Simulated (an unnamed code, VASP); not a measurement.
## WCl2F4 in VASP and in the unnamed code

```xyz
7
Lattice="6.2459 0.0726 0.0483 0.0726 6.1700 -0.0822 -3.1191 -3.1896 5.0075" Properties=species:S:1:pos:R:3 pbc="T T T"
W     0.0474    0.0922   -0.0271
Cl    3.1357    3.0983    2.7522
Cl   -0.0325   -0.0586    2.3391
F     1.3637    4.8033   -0.0609
F     4.9525    1.3982    0.0079
F    -1.6422   -1.8855    4.9976
F     4.8927    4.9005   -0.0954
```

Change from the starting cell: cell x1, atoms moved at random (sigma 0.05 Å) and cell strained at random (1.5 %), then relaxed without symmetry.

Alike in both runs: task relaxation of cell and atoms; functional PBE; k mesh 4 × 4 × 4; occupations gaussian, width 0.1 eV; no spin polarisation.

```csv
,VASP,unnamed code
version,VASP 6.6.1,unnamed code
potentials or method,"VASP PAW PBE potentials, release 64 (W_sv, Cl, F)","scalar-relativistic, plane waves, PAW"
plane-wave cutoff (eV),600,420
valence electrons in the cell,56,56
```

```tsv
	VASP	unnamed code	unnamed code less VASP
gap on the k mesh at the Fermi level, each at its own relaxed structure (eV)	2.88	2.97	+0.083
relaxed volume (Å³/atom)	24.99	27.50	+2.504
relaxed length of the cell vector where the two differ most in proportion (Å)	5.964	6.248	+0.2839
```

One of these differences is far larger than is usual between the two programs; its cause wasn't traced.

Spin-orbit coupling is off throughout.

Time and hardware:

|  | VASP | unnamed code |
| --- | --- | --- |
| wall time | not given | 157 s |
| run on | 1 core | 1 thread |
| processor | Intel Xeon 6975P-C (Granite Rapids) | Arm Neoverse V1 |
| launch command | `mpirun -np 1 vasp_std > vasp.out` | `dft run input.yaml --threads 1 --pin off --max-ram 2560MiB --backend cpu --events-out ev --progress --plain --runs-dir out` |

Each run was timed once on a host shared with other jobs, which can slow it. The unnamed code's time covers its whole relaxation, of 7 steps. The unnamed code was a development build. These times show the scale of the cost.
